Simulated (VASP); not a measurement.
# B3C2 (P-6m2) in VASP: further runs

Runs on B3C2. Level: PBE. Tasks: relaxation of cell and atoms.

Everything below comes from runs of VASP 6.6.1. Logs are shortened: lines on timing, memory, paths and dates and some standing lists are left out, and cuts for length are marked.

### 1 The cell of the first run

Symmetry: P-6m2, No. 187, hexagonal system. The conventional cell has a = 2.922 Å, b = 2.922 Å, c = 6.432 Å, α = 90.00°, β = 90.00°, γ = 120.00°. Within 2.5 Å of B (site symmetry 3m) lie 2 B at 1.90 to 2.27 Å and 3 C at 2.37 Å. Within 2.4 Å of B (site symmetry -6m2) lie 6 C at 1.79 Å and 2 B at 2.27 Å. Within 1.6 Å of C (site symmetry 3m) lie 1 C at 1.21 Å.

The cell was generated, and may not be a known phase.

### 2 Relaxation of cell and atoms, PBE

Contents of INCAR:

```
SYSTEM = B3C2
PREC = Accurate ; ENCUT = 1300
EDIFF = 1E-7 ; ISMEAR = 0
SIGMA = 0.1 ; LREAL = .FALSE.
LASPH = .TRUE. ; NELM = 120
ALGO = Normal ; ISIF = 3
LWAVE = .FALSE. ; LCHARG = .FALSE.
GGA = PE ; IBRION = 2
NSW = 90 ; EDIFFG = -0.04
GGA_COMPAT = .FALSE. ; NELMIN = 4
```

Contents of KPOINTS:

```
regular mesh
0
G
  6 6 4
  0 0 0
```

Contents of POSCAR:

```
B3C2
1.0
    2.9224546700      0.0000000000      0.0000000000
   -1.4612273400      2.5309199900      0.0000000000
    0.0000000000      0.0000000000      6.4318082200
B C
3 2
Direct
    0.6666666700      0.3333333300      0.6475002000
    0.6666666700      0.3333333300      0.3524998000
    0.6666666700      0.3333333300      0.0000000000
    0.3333333300      0.6666666700      0.9056714100
    0.3333333300      0.6666666700      0.0943285900
```

Potentials or basis: VASP PAW PBE potentials, release 64 (B_h, C_h).

Started as:

```console
$ cat potpaw_PBE.64/B_h/POTCAR potpaw_PBE.64/C_h/POTCAR > POTCAR
$ mpirun -np 1 vasp_std > vasp.out
```

OUTCAR:

```text
SYSTEM = B3C2
   PREC = Accurate
   ENCUT = 1300
   EDIFF = 1E-7
   ISMEAR = 0
   LREAL = .FALSE.
   LASPH = .TRUE.
   NELM = 120
   ISIF = 3
   GGA = PE
   IBRION = 2
   NSW = 90
   EDIFFG = -0.04
   NELMIN = 4

 ion  position               nearest neighbor table
   1  0.667  0.333  0.648-
   2  0.667  0.333  0.352-
   3  0.667  0.333  0.000-
   4  0.333  0.667  0.906-   5 1.21
   5  0.333  0.667  0.094-   4 1.21

  LATTYP: Found a hexagonal cell.
 ALAT       =     2.9224546700
 C/A-ratio  =     2.2008239464

  Lattice vectors:

 A1 = (   2.9224546700,   0.0000000000,   0.0000000000)
 A2 = (  -1.4612273400,   2.5309199900,   0.0000000000)
 A3 = (   0.0000000000,   0.0000000000,   6.4318082200)

Analysis of symmetry for initial positions (statically):
=====================================================================
 Subroutine PRICEL returns:
 Original cell was already a primitive cell.

 Routine SETGRP: Setting up the symmetry group for a
 hexagonal supercell.

 Subroutine GETGRP returns: Found 12 space group operations
 (whereof 12 operations were pure point group operations)
 out of a pool of 24 trial point group operations.

The static configuration has the point symmetry D_3h.

Analysis of symmetry for dynamics (positions and initial velocities):
=====================================================================
 Subroutine PRICEL returns:
 Original cell was already a primitive cell.

 Routine SETGRP: Setting up the symmetry group for a
 hexagonal supercell.

 Subroutine GETGRP returns: Found 12 space group operations
 (whereof 12 operations were pure point group operations)
 out of a pool of 24 trial point group operations.

The dynamic configuration has the point symmetry D_3h.

 Subroutine INISYM returns: Found 12 space group operations
 (whereof 12 operations are pure point group operations),
 and found     1 'primitive' translations

----------------------------------------------------------------------------------------

                                     Primitive cell

  volume of cell :      47.5729

  direct lattice vectors                    reciprocal lattice vectors
     2.922454670  0.000000000  0.000000000     0.342178105  0.197556621  0.000000000
    -1.461227340  2.530919990  0.000000000     0.000000000  0.395113241  0.000000000
     0.000000000  0.000000000  6.431808220     0.000000000  0.000000000  0.155477273

  length of vectors
     2.922454670  2.922454676  6.431808220     0.395113242  0.395113241  0.155477273

  position of ions in fractional coordinates (direct lattice)
     0.666666670  0.333333330  0.647500200
     0.666666670  0.333333330  0.352499800
     0.666666670  0.333333330  0.000000000
     0.333333330  0.666666670  0.905671410
     0.333333330  0.666666670  0.094328590

  ion indices of the primitive-cell ions
   primitive index   ion index
                 1           1
                 2           2
                 3           3
                 4           4
                 5           5

----------------------------------------------------------------------------------------

 KPOINTS: regular mesh

Automatic generation of k-mesh.
 Grid dimensions read from file:
 generate k-points for:    6    6    4

 Generating k-lattice:

  Cartesian coordinates                     Fractional coordinates (reciprocal lattice)
     0.057029684  0.032926104  0.000000000     0.166666667  0.000000000  0.000000000
     0.000000000  0.065852207  0.000000000     0.000000000  0.166666667  0.000000000
     0.000000000  0.000000000  0.038869318     0.000000000  0.000000000  0.250000000

  Length of vectors
     0.065852207  0.065852207  0.038869318

  Shift w.r.t. Gamma in fractional coordinates (k-lattice)
     0.000000000  0.000000000  0.000000000

 Subroutine IBZKPT returns following result:
 ===========================================

 Found     21 irreducible k-points:

 Following reciprocal coordinates:
            Coordinates               Weight
  0.000000  0.000000  0.000000      1.000000
  0.166667  0.000000  0.000000      6.000000
  0.333333  0.000000  0.000000      6.000000
  0.500000  0.000000  0.000000      3.000000
  0.166667  0.166667  0.000000      6.000000
  0.333333  0.166667  0.000000     12.000000
[... 13 lines left out ...]
  0.333333  0.166667  0.500000     12.000000
  0.333333  0.333333  0.500000      2.000000
   k-points           NKPTS =     21   k-points in BZ     NKDIM =     21   number of bands    NBANDS=     12
   number of dos      NEDOS =    301   number of ions     NIONS =      5
   total plane-waves  NPLWV = 103680
   dimension x,y,z NGX =    36 NGY =   36 NGZ =   80
   dimension x,y,z NGXF=    72 NGYF=   72 NGZF=  160
   ions per type =               3   2
   NGX,Y,Z   is equivalent  to a cutoff of  20.48, 20.48, 20.68 a.u.
   NGXF,Y,Z  is equivalent  to a cutoff of  40.96, 40.96, 41.36 a.u.
 SYSTEM =  B3C2
   PREC   = accura    normal or accurate (medium, high low for compatibility)
   ISTART =      0    job   : 0-new  1-cont  2-samecut
   ICHARG =      2    charge: 1-file 2-atom 10-const
   ISPIN  =      1    spin polarized calculation?
   LNONCOLLINEAR =      F non collinear calculations
   LSORBIT =      F    spin-orbit coupling
   LASPH  =      T    aspherical Exc in radial PAW
   ENCUT  = 1300.0 eV  95.55 Ry    9.77 a.u.   8.59  8.59 18.91*2*pi/ulx,y,z
   NELM   =    120;   NELMIN=  4; NELMDL= -5     # of ELM steps
   EDIFF  = 0.1E-06   stopping-criterion for ELM
   LREAL  =      F    real-space projection
   EDIFFG = -.4E-01   stopping-criterion for IOM
   NSW    =     90    number of steps for IOM
   IBRION =      2    ionic relax: 0-MD 1-quasi-New 2-CG
   NFREE  =      1    steps in history (QN), initial steepest desc. (CG)
   ISIF   =      3    stress and relaxation
   ISYM   =      2    0-nonsym 1-usesym 2-fastsym
   POTIM  = 0.5000    time-step for ionic-motion
   TEBEG  =    0.0;   TEEND  =   0.0 temperature during run
   PSTRESS=    0.0 pullay stress
   NELECT =      17.0000    total number of electrons
   NUPDOWN=      -1.0000    fix difference up-down
   EMIN   =  10.00;   EMAX   =-10.00  energy-range for DOS
   EFERMI =   0.00;   METHOD = LEGACY
   ISMEAR =     0;   SIGMA  =   0.10  broadening in eV -4-tet -1-fermi 0-gaus
   EFERMI_NEDOS =   21; number of points for ismear=-14 and -15
   IALGO  =     38    algorithm
   IMIX   =      4    mixing-type and parameters
     AMIX     =   0.40;   BMIX     =  1.00
     AMIX_MAG =   1.60;   BMIX_MAG =  1.00
  volume/ion in A,a.u.               =       9.51        64.21
  Fermi-wavevector in a.u.,A,eV,Ry     =   1.161729  2.195349 18.362607  1.349614
  Thomas-Fermi vector in A             =   2.298298
   LORBIT       =      0    0 simple, 1 ext, 2 COOP (PROOUT), +10 PAW based schemes
   GGA     = PE    functional components
   LHFCALC =     F    Hartree Fock is set to
   AEXX    =    0.0000 exact exchange contribution
   IVDW    =     0    specifies the selected vdW correction
   LEPSILON=     F    determine dielectric tensor
   LRPA    =     F    only Hartree local field effects (RPA)
 conjugate gradient relaxation of ions
 non-spin polarized calculation
 Gauss-broadening in eV      SIGMA  =   0.10
  energy-cutoff  :     1300.00
  volume of cell :       47.57
 maximum number of plane-waves:      5090
 NGX is ok and might be reduce to    36

--------------------------------------- Ionic step        1  -------------------------------------------

 number of electron      17.0000000 magnetization

 Free energy of the ion-electron system (eV)
  ---------------------------------------------------
  ext. energy  EPLUGINS =         0.00000000
  ---------------------------------------------------
  free energy    TOTEN  =       -25.70683682 eV

  energy without entropy =      -25.69391929  energy(sigma->0) =      -25.70037805

------------------------ aborting loop because EDIFF is reached ----------------------------------------

  FORCE on cell =-STRESS in cart. coord.  units (eV):
  Direction    XX          YY          ZZ          XY          YZ          ZX
  --------------------------------------------------------------------------------------
  -------------------------------------------------------------------------------------
  Total       -5.4302867     -5.4302867     11.1756909      0.0000000      0.0000000      0.0000000
  in kB     -182.8833013   -182.8833020    376.3792563      0.0000004      0.0000000      0.0000000
  external PRESSURE =       3.5375510 kB  Pullay stress =       0.0000000 kB
[... 98 lines left out ...]
  FREE ENERGIE OF THE ION-ELECTRON SYSTEM (eV)
  ---------------------------------------------------
  free  energy   TOTEN  =       -27.6389467392 eV

  energy  without entropy=      -27.6230547560  energy(sigma->0) =      -27.63100075

 E-fermi :  10.6416     XC(G=0): -12.8357

 val. band max:       10.6299549122   @ k =   0.3333   0.0000   0.2500
 cond. band min:      10.7686950948   @ k =   0.1667   0.0000   0.0000
 fundamental gap:      0.1387401825
 Fermi energy:        10.6415992195

 k-point     1 :       0.0000    0.0000    0.0000
  band No.  band energies     occupation
      1      -8.7111      2.00000
      2      -5.8297      2.00000
      3      -1.7951      2.00000
      4       7.7163      2.00000
      5       8.4170      2.00000
      6       8.4170      2.00000
      7      10.1186      2.00000
      8      10.1186      2.00000
      9      11.1268      0.00000
     10      16.1262      0.00000
     11      16.1262      0.00000
     12      17.8027      0.00000
[... 286 lines left out ...]
 k-point    21 :       0.3333    0.3333    0.5000
  band No.  band energies     occupation
      1      -1.9752      2.00000
      2      -1.4568      2.00000
      3      -0.7651      2.00000
      4      -0.1650      2.00000
      5       1.3548      2.00000
      6       1.8538      2.00000
      7       6.4429      2.00000
      8       6.5513      2.00000
      9       9.3213      2.00000
     10      11.5119      0.00000
     11      12.6930      0.00000
     12      17.3294      0.00000

[... ionic steps 4 to 38 ...]

--------------------------------------- Ionic step       39  -------------------------------------------

 number of electron      17.0000000 magnetization

------------------------ aborting loop because EDIFF is reached ----------------------------------------
[... 73 lines left out ...]
--------------------------------------- Ionic step       41  -------------------------------------------

 number of electron      17.0000000 magnetization

 Free energy of the ion-electron system (eV)
  ---------------------------------------------------
  ext. energy  EPLUGINS =         0.00000000
  ---------------------------------------------------
  free energy    TOTEN  =       -35.24771771 eV

  energy without entropy =      -35.24269609  energy(sigma->0) =      -35.24520690

 E-fermi :   5.3325     XC(G=0): -10.4324

 val. band max:        4.8903236183   @ k =   0.3333   0.3333   0.0000
 cond. band min:       5.3564683413   @ k =   0.3333   0.0000   0.0000
 fundamental gap:      0.4661447230
 Fermi energy:         5.3324834824

 k-point     1 :       0.0000    0.0000    0.0000
  band No.  band energies     occupation
      1     -11.0304      2.00000
      2      -9.8565      2.00000
      3      -3.7645      2.00000
      4      -0.4641      2.00000
      5       4.0979      2.00000
      6       4.0979      2.00000
      7       4.5270      2.00000
      8       4.5270      2.00000
      9       6.3269      0.00000
     10      10.6567      0.00000
     11      10.7639      0.00000
     12      10.7639      0.00000
[... 330 lines left out ...]
  FREE ENERGIE OF THE ION-ELECTRON SYSTEM (eV)
  ---------------------------------------------------
  free  energy   TOTEN  =       -35.2477177055 eV

  energy  without entropy=      -35.2426960947  energy(sigma->0) =      -35.24520690

 reached required accuracy - stopping structural energy minimisation
```

Run time: 17 min. Hardware: 1 thread of AMD EPYC 7R13 (Zen 3), shared host; peak memory 0.3 GiB.

Results:

| Quantity | Value |
| --- | --- |
| Free energy | -35.2477 eV |
| Relaxed volume | 8.98 Å³/atom |
| Relaxed cell | a = 2.728 Å, b = 2.728 Å, c = 6.962 Å, α = 90.00°, β = 90.00°, γ = 120.00° |
| Space group after relaxing (to 0.1 Å) | P-6m2 (No. 187) |
| Energy gained by relaxing | 1908.2 meV/atom |
| Ionic steps | 41 |
| Pressure after relaxing | 0.1 GPa |
| Largest force after relaxing | 0.015 eV/Å |
| Band gap on the k mesh | zero (an odd number of electrons rules out a gap without spin polarisation) |

Forces on the atoms (eV/Å):
```
B    0.000  0.000 -0.015
B    0.000  0.000  0.015
B    0.000  0.000  0.000
C    0.000  0.000  0.013
C    0.000  0.000 -0.013
```

The path:
```csv
step,energy change (eV),largest force (eV/Å),pressure (GPa),volume (Å³)
1,0.0000,12.7671,0.35,47.57
3,-1.9321,1.6883,-47.08,47.30
5,-6.3439,2.2066,12.06,31.93
7,-8.3907,1.2835,25.02,30.54
9,-8.6600,0.2894,0.46,33.44
11,-8.7273,0.5989,0.03,33.94
13,-8.9428,0.2994,14.30,34.79
15,-8.9734,0.5116,18.12,34.97
17,-8.9813,0.9815,20.11,35.12
19,-8.9955,1.4145,21.17,35.41
21,-9.0401,1.2789,19.80,35.63
23,-9.2071,0.7412,14.02,36.61
25,-9.4147,0.5982,-3.33,40.65
27,-9.4227,0.4373,-0.72,39.90
29,-9.4380,0.3111,0.02,40.04
31,-9.4582,0.5677,3.69,40.68
33,-9.4762,0.5420,2.21,41.33
35,-9.5015,0.4530,-3.07,44.29
37,-9.5345,0.1802,-1.44,44.96
39,-9.5400,0.0572,0.10,44.82
41,-9.5409,0.0154,0.08,44.88
```

Final structure:
```cif
data_structure
_symmetry_space_group_name_H-M 'P 1'
_symmetry_Int_Tables_number 1
_cell_length_a 2.7282
_cell_length_b 2.7282
_cell_length_c 6.9620
_cell_angle_alpha 90.000
_cell_angle_beta 90.000
_cell_angle_gamma 120.000
_cell_volume 44.88
loop_
_atom_site_label
_atom_site_type_symbol
_atom_site_fract_x
_atom_site_fract_y
_atom_site_fract_z
_atom_site_occupancy
B1 B 0.66667 0.33333 0.76344 1
B2 B 0.66667 0.33333 0.23656 1
B3 B 0.66667 0.33333 0.00000 1
C1 C 0.33333 0.66667 0.76543 1
C2 C 0.33333 0.66667 0.23457 1
```

Caveat: the k points lie up to 0.44 Å⁻¹ apart in the final cell, too coarse for converged energies and pressures of a metal; this functional lacks dispersion, which binds layers or chains, so the pressure and a relaxed spacing across them are unreliable; an odd number of electrons without spin polarisation forces a metal; a magnetic or distorted state may lie lower.

(Part 1 of 2 ends here.)

The gap in the log of VASP goes by the Fermi energy; the results here count the filled bands.